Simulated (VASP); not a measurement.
# SiC (P6_3mc) in VASP: single point with PBE

Aim: the single point of SiC with PBE.

All numbers are computed with VASP 6.6.1; they aren't measurements. Logs are shortened: lines on timing, memory, paths and dates and some standing lists are left out, and cuts for length are marked.

## (1) The cell of the first run

Symmetry: P6_3mc, No. 186, hexagonal system. The conventional cell has a = 3.075 Å, b = 3.075 Å, c = 5.048 Å, α = 90.00°, β = 90.00°, γ = 120.00°. Within 2.5 Å of Si (site symmetry 3m) lie 4 C at 1.88 to 1.90 Å. C (site symmetry 3m) has 4 Si at 1.88 to 1.90 Å within 2.5 Å.

## (2) Single point, PBE

INCAR reads:

```
SYSTEM = SiC
ALGO = Normal
EDIFF = 1E-6
ENCUT = 600
GGA = PE
GGA_COMPAT = .FALSE.
ISIF = 2
ISMEAR = 0
LASPH = .TRUE.
LCHARG = .FALSE.
LREAL = .FALSE.
LWAVE = .FALSE.
NBANDS = 16
NELM = 120
PREC = Accurate
SIGMA = 0.01
```

KPOINTS reads:

```
k-points
0
G
  12 12 4
  0 0 0
```

POSCAR reads:

```
SiC
1.0
    3.0753562516      0.0000000000      0.0000000000
   -1.5376781258      2.6633366395      0.0000000000
    0.0000000000      0.0000000000      5.0481081077
Si C
2 2
Direct
    0.3333333333      0.6666666667     -0.0004084095
    0.6666666667      0.3333333333      0.4995915905
    0.3333333333      0.6666666667      0.3754084095
    0.6666666667      0.3333333333      0.8754084095
```

Potentials or basis: VASP PAW PBE potentials, release 64 (Si, C).

The run is started by

```sh
cat potpaw_PBE.64/Si/POTCAR potpaw_PBE.64/C/POTCAR > POTCAR
mpirun -np 1 vasp_std > vasp.out
```

OUTCAR:

```text
SYSTEM = SiC
   EDIFF = 1E-6
   ENCUT = 600
   GGA = PE
   ISIF = 2
   ISMEAR = 0
   LASPH = .TRUE.
   LREAL = .FALSE.
   NELM = 120
   PREC = Accurate

 ion  position               nearest neighbor table
   1  0.333  0.667  1.000-   4 1.88   4 1.88   4 1.88   3 1.90   2 3.09   2 3.09   2 3.09   2 3.09
                             2 3.09   2 3.09
   2  0.667  0.333  0.500-   3 1.88   3 1.88   3 1.88   4 1.90   1 3.09   1 3.09   1 3.09   1 3.09
                             1 3.09   1 3.09
   3  0.333  0.667  0.375-   2 1.88   2 1.88   2 1.88   1 1.90
   4  0.667  0.333  0.875-   1 1.88   1 1.88   1 1.88   2 1.90

  LATTYP: Found a hexagonal cell.
 ALAT       =     3.0753562516
 C/A-ratio  =     1.6414710020

  Lattice vectors:

 A1 = (   3.0753562516,   0.0000000000,   0.0000000000)
 A2 = (  -1.5376781258,   2.6633366395,   0.0000000000)
 A3 = (   0.0000000000,   0.0000000000,   5.0481081077)

Analysis of symmetry for initial positions (statically):
=====================================================================
 Subroutine PRICEL returns:
 Original cell was already a primitive cell.

 Routine SETGRP: Setting up the symmetry group for a
 hexagonal supercell.

 Subroutine GETGRP returns: Found 12 space group operations
 (whereof  6 operations were pure point group operations)
 out of a pool of 24 trial point group operations.

The static configuration has the point symmetry C_3v.
 The point group associated with its full space group is C_6v.

Analysis of symmetry for dynamics (positions and initial velocities):
=====================================================================
 Subroutine PRICEL returns:
 Original cell was already a primitive cell.

 Routine SETGRP: Setting up the symmetry group for a
 hexagonal supercell.

 Subroutine GETGRP returns: Found 12 space group operations
 (whereof  6 operations were pure point group operations)
 out of a pool of 24 trial point group operations.

The dynamic configuration has the point symmetry C_3v.
 The point group associated with its full space group is C_6v.

 Subroutine INISYM returns: Found 12 space group operations
 (whereof  6 operations are pure point group operations),
 and found     1 'primitive' translations

----------------------------------------------------------------------------------------

                                     Primitive cell

  volume of cell :      41.3476

  direct lattice vectors                    reciprocal lattice vectors
     3.075356252  0.000000000  0.000000000     0.325165580  0.187734435  0.000000000
    -1.537678126  2.663336640  0.000000000     0.000000000  0.375468871  0.000000000
     0.000000000  0.000000000  5.048108108     0.000000000  0.000000000  0.198094014

  length of vectors
     3.075356252  3.075356252  5.048108108     0.375468871  0.375468871  0.198094014

  position of ions in fractional coordinates (direct lattice)
     0.333333333  0.666666667  0.999591591
     0.666666667  0.333333333  0.499591591
     0.333333333  0.666666667  0.375408409
     0.666666667  0.333333333  0.875408409

  ion indices of the primitive-cell ions
   primitive index   ion index
                 1           1
                 2           2
                 3           3
                 4           4

----------------------------------------------------------------------------------------

 KPOINTS: k-points

Automatic generation of k-mesh.
 Grid dimensions read from file:
 generate k-points for:   12   12    4

 Generating k-lattice:

  Cartesian coordinates                     Fractional coordinates (reciprocal lattice)
     0.027097132  0.015644536  0.000000000     0.083333333 -0.000000000  0.000000000
     0.000000000  0.031289073  0.000000000     0.000000000  0.083333333  0.000000000
     0.000000000  0.000000000  0.049523504     0.000000000  0.000000000  0.250000000

  Length of vectors
     0.031289073  0.031289073  0.049523504

  Shift w.r.t. Gamma in fractional coordinates (k-lattice)
     0.000000000  0.000000000  0.000000000

 Subroutine IBZKPT returns following result:
 ===========================================

 Found     57 irreducible k-points:

 Following reciprocal coordinates:
            Coordinates               Weight
  0.000000  0.000000  0.000000      1.000000
  0.083333  0.000000  0.000000      6.000000
  0.166667  0.000000  0.000000      6.000000
  0.250000  0.000000  0.000000      6.000000
  0.333333  0.000000  0.000000      6.000000
  0.416667  0.000000  0.000000      6.000000
[... 16 lines left out ...]
  0.250000  0.000000  0.250000     12.000000
  0.333333  0.000000  0.250000     12.000000
 [... further k-points ...]
   k-points           NKPTS =     57   k-points in BZ     NKDIM =     57   number of bands    NBANDS=     16
   number of dos      NEDOS =    301   number of ions     NIONS =      4
   total plane-waves  NPLWV =  31360
   dimension x,y,z NGX =    28 NGY =   28 NGZ =   40
   dimension x,y,z NGXF=    56 NGYF=   56 NGZF=   80
   ions per type =               2   2
   NGX,Y,Z   is equivalent  to a cutoff of  15.14, 15.14, 13.17 a.u.
   NGXF,Y,Z  is equivalent  to a cutoff of  30.27, 30.27, 26.35 a.u.
 SYSTEM =  SiC
   PREC   = accura    normal or accurate (medium, high low for compatibility)
   ISTART =      0    job   : 0-new  1-cont  2-samecut
   ICHARG =      2    charge: 1-file 2-atom 10-const
   ISPIN  =      1    spin polarized calculation?
   LNONCOLLINEAR =      F non collinear calculations
   LSORBIT =      F    spin-orbit coupling
   LASPH  =      T    aspherical Exc in radial PAW
   ENCUT  =  600.0 eV  44.10 Ry    6.64 a.u.   6.14  6.14 10.08*2*pi/ulx,y,z
   NELM   =    120;   NELMIN=  2; NELMDL= -5     # of ELM steps
   EDIFF  = 0.1E-05   stopping-criterion for ELM
   LREAL  =      F    real-space projection
   EDIFFG = 0.1E-04   stopping-criterion for IOM
   NSW    =      0    number of steps for IOM
   IBRION =     -1    ionic relax: 0-MD 1-quasi-New 2-CG
   NFREE  =      0    steps in history (QN), initial steepest desc. (CG)
   ISIF   =      2    stress and relaxation
   ISYM   =      2    0-nonsym 1-usesym 2-fastsym
   POTIM  = 0.5000    time-step for ionic-motion
   TEBEG  =    0.0;   TEEND  =   0.0 temperature during run
   PSTRESS=    0.0 pullay stress
   NELECT =      16.0000    total number of electrons
   NUPDOWN=      -1.0000    fix difference up-down
   EMIN   =  10.00;   EMAX   =-10.00  energy-range for DOS
   EFERMI =   0.00;   METHOD = LEGACY
   ISMEAR =     0;   SIGMA  =   0.01  broadening in eV -4-tet -1-fermi 0-gaus
   EFERMI_NEDOS =   21; number of points for ismear=-14 and -15
   IALGO  =     38    algorithm
   IMIX   =      4    mixing-type and parameters
     AMIX     =   0.40;   BMIX     =  1.00
     AMIX_MAG =   1.60;   BMIX_MAG =  1.00
  volume/ion in A,a.u.               =      10.34        69.76
  Fermi-wavevector in a.u.,A,eV,Ry     =   1.192975  2.254396 19.363676  1.423190
  Thomas-Fermi vector in A             =   2.329001
   LORBIT       =      0    0 simple, 1 ext, 2 COOP (PROOUT), +10 PAW based schemes
   GGA     = PE    functional components
   LHFCALC =     F    Hartree Fock is set to
   AEXX    =    0.0000 exact exchange contribution
   IVDW    =     0    specifies the selected vdW correction
   LEPSILON=     F    determine dielectric tensor
   LRPA    =     F    only Hartree local field effects (RPA)
 non-spin polarized calculation
 Gauss-broadening in eV      SIGMA  =   0.01
  energy-cutoff  :      600.00
  volume of cell :       41.35
 maximum number of plane-waves:      1404
 NGX is ok and might be reduce to    28

 number of electron      16.0000001 magnetization

 Free energy of the ion-electron system (eV)
  ---------------------------------------------------
  ext. energy  EPLUGINS =         0.00000000
  ---------------------------------------------------
  free energy    TOTEN  =       -30.10649613 eV

  energy without entropy =      -30.10649613  energy(sigma->0) =      -30.10649613

 E-fermi :   8.3754     XC(G=0): -11.3520

 val. band max:        8.2634864732   @ k =   0.0000   0.0000   0.0000
 cond. band min:      10.5379676705   @ k =   0.3333   0.3333   0.0000
 fundamental gap:      2.2744811973
 Fermi energy:         8.3753549259

 k-point     1 :       0.0000    0.0000    0.0000
  band No.  band energies     occupation
      1      -7.3088      2.00000
      2      -3.7425      2.00000
      3      -0.4366      2.00000
      4       6.9475      2.00000
      5       6.9475      2.00000
      6       8.1508      2.00000
[... 8 lines left out ...]
     15      17.2234      0.00000
     16      19.6024      0.00000

 k-point     2 :       0.0833    0.0000    0.0000
  band No.  band energies     occupation
      1      -7.1882      2.00000
      2      -3.6395      2.00000
      3      -0.3254      2.00000
      4       6.2636      2.00000
      5       6.7366      2.00000
      6       7.8014      2.00000
[... 8 lines left out ...]
     15      17.5258      0.00000
     16      18.6699      0.00000

 k-point     3 :       0.1667    0.0000    0.0000
  band No.  band energies     occupation
      1      -6.8296      2.00000
      2      -3.3397      2.00000
      3      -0.0010      2.00000
      4       4.7751      2.00000
      5       6.2596      2.00000
      6       6.6871      2.00000
[... 8 lines left out ...]
     15      17.8275      0.00000
     16      18.1798      0.00000

 k-point     4 :       0.2500    0.0000    0.0000
  band No.  band energies     occupation
      1      -6.2442      2.00000
      2      -2.8803      2.00000
      3       0.4898      2.00000
      4       3.1523      2.00000
      5       5.3024      2.00000
      6       5.7419      2.00000
[... 8 lines left out ...]
     15      18.3296      0.00000
     16      19.0771      0.00000
[... 324 lines left out ...]
 k-point    22 :       0.1667    0.0000    0.2500
  band No.  band energies     occupation
      1      -6.5284      2.00000
      2      -4.3208      2.00000
      3       1.4140      2.00000
      4       5.0465      2.00000
      5       5.8780      2.00000
      6       6.4608      2.00000
[... 8 lines left out ...]
     15      17.7891      0.00000
     16      18.8933      0.00000

 k-point    23 :       0.2500    0.0000    0.2500
  band No.  band energies     occupation
      1      -5.9480      2.00000
      2      -3.8003      2.00000
      3       1.6406      2.00000
      4       3.6266      2.00000
      5       4.5448      2.00000
      6       5.9588      2.00000
[... 8 lines left out ...]
     15      18.8889      0.00000
     16      19.3255      0.00000

 k-point    24 :       0.3333    0.0000    0.2500
  band No.  band energies     occupation
      1      -5.1733      2.00000
      2      -3.1569      2.00000
      3       1.0831      2.00000
      4       2.9678      2.00000
      5       3.3623      2.00000
      6       5.5402      2.00000
[... 8 lines left out ...]
     15      19.8109      0.00000
     16      20.0620      0.00000

 [... further k-points ...]
[... 5 lines left out ...]
  --------------------------------------------------------------------------------------
  -------------------------------------------------------------------------------------
  Total        0.8716138      0.8716138      0.8216809      0.0000000      0.0000000      0.0000000
  in kB       33.7741594     33.7741594     31.8393075      0.0000000      0.0000000      0.0000000
  external PRESSURE =      33.1292088 kB  Pullay stress =       0.0000000 kB

 VOLUME and BASIS-vectors are now :
 -----------------------------------------------------------------------------
  energy-cutoff  :      600.00
  volume of cell :       41.35
      direct lattice vectors                 reciprocal lattice vectors
     3.075356252  0.000000000  0.000000000     0.325165580  0.187734435  0.000000000
    -1.537678126  2.663336640  0.000000000     0.000000000  0.375468871  0.000000000
     0.000000000  0.000000000  5.048108108     0.000000000  0.000000000  0.198094014

 POSITION                                       TOTAL-FORCE (eV/Angst)
 -----------------------------------------------------------------------------------
     -0.00000      1.77556      5.04605        -0.000000      0.000000      0.001875
      1.53768      0.88778      2.52199         0.000000      0.000000      0.001875
     -0.00000      1.77556      1.89510        -0.000000      0.000000     -0.001875
      1.53768      0.88778      4.41916         0.000000      0.000000     -0.001875
 -----------------------------------------------------------------------------------
    total drift:                               -0.000000      0.000000     -0.000210

  FREE ENERGIE OF THE ION-ELECTRON SYSTEM (eV)
  ---------------------------------------------------
  free  energy   TOTEN  =       -30.1064961304 eV

  energy  without entropy=      -30.1064961304  energy(sigma->0) =      -30.10649613
```

Run time: 37 s. Hardware: 1 thread of Intel Xeon (Emerald Rapids), shared host; peak memory 0.19 GiB.

What came out:

```
Free energy            : -30.1065 eV
Pressure               : 3.3 GPa
Band gap on the k mesh : 2.27 eV (least direct gap 3.97 eV)
```

Levels at points of the mesh, in eV from the valence-band top:
| k point | band 4 | band 5 | band 6 | band 7 | band 8 | band 9 | band 10 | band 11 | band 12 | band 13 |
| --- | --- | --- | --- | --- | --- | --- | --- | --- | --- | --- |
| (0.00, 0.00, 0.00) | -1.32 | -1.32 | -0.11 | 0.00 | 0.00 | 4.81 | 6.21 | 6.67 | 6.67 | 7.75 |
| (0.50, 0.00, 0.00) | -6.29 | -5.43 | -3.32 | -3.29 | -1.20 | 2.78 | 4.22 | 6.88 | 7.13 | 10.05 |
| (0.00, 0.00, 0.50) | -4.44 | -0.71 | -0.71 | -0.71 | -0.71 | 5.90 | 5.90 | 7.35 | 7.35 | 7.35 |
| (0.50, 0.00, 0.50) | -8.26 | -2.44 | -2.44 | -2.33 | -2.33 | 3.29 | 3.29 | 5.26 | 5.26 | 10.38 |

Caveat: the cell stands under pressure. A k mesh can miss the band edges.
